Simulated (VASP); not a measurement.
A run of VASP 6.6.1:

POSCAR

```
Zn2HS2
1.0
    3.8212050000      0.0000000000      0.0000000000
    0.0000000000      3.8212050000      0.0000000000
    0.0000000000      0.0000000000     23.0529999517
Zn S H
2 2 1
Direct
    0.0000000000      0.5000000000      0.4446709758
    0.5000000000      1.0000000000      0.5618791471
    0.0000000000      0.0000000000      0.3860668902
    0.5000000000      0.5000000000      0.5032750615
    1.0000000000      1.5000000000      0.5992188659
```

Contents of INCAR.step1:

```
SYSTEM = Zn2HS2
ALGO = Normal ; DIPOL = 0.5 0.5 0.499
EDIFF = 1E-5 ; ENCUT = 440
GGA = PE ; GGA_COMPAT = .FALSE.
IDIPOL = 3 ; ISMEAR = 1
LASPH = .TRUE. ; LCHARG = .FALSE.
LDIPOL = .TRUE. ; LREAL = .FALSE.
LWAVE = .TRUE. ; NBANDS = 26
NELM = 120 ; NELMDL = -8
PREC = Accurate ; SIGMA = 0.1
```

The input INCAR.step2:

```
SYSTEM = Zn2HS2
ALGO = Normal ; DIPOL = 0.5 0.5 0.499
EDIFF = 1E-6 ; ENCUT = 440
GGA_COMPAT = .FALSE. ; IDIPOL = 3
ISIF = 2 ; ISMEAR = 1
ISTART = 1 ; LASPH = .TRUE.
LCHARG = .FALSE. ; LDIPOL = .TRUE.
LMIXTAU = .TRUE. ; LREAL = .FALSE.
LWAVE = .FALSE. ; METAGGA = R2SCAN
NBANDS = 26 ; NELM = 120
PREC = Accurate ; SIGMA = 0.1
```

Contents of KPOINTS:

```
k-points
0
G
  4 4 1
  0 0 0
```

Potentials or basis: VASP PAW PBE potentials, release 64 (Zn, S, H).

Command:

```sh
$ cat potpaw_PBE.64/Zn/POTCAR potpaw_PBE.64/S/POTCAR potpaw_PBE.64/H/POTCAR > POTCAR
$ cp INCAR.step1 INCAR
$ mpirun -np 1 vasp_std > vasp.out
$ cp INCAR.step2 INCAR
$ mpirun -np 1 vasp_std > vasp.out
```

Hardware: 1 thread of Intel Xeon 8259CL, with other jobs on the host.

Task: How long does it take, and how much memory?

Result: Run time: 20 min on 1 thread of Intel Xeon 8259CL (shared host), peak memory 0.42 GiB. Counts: k points 9.
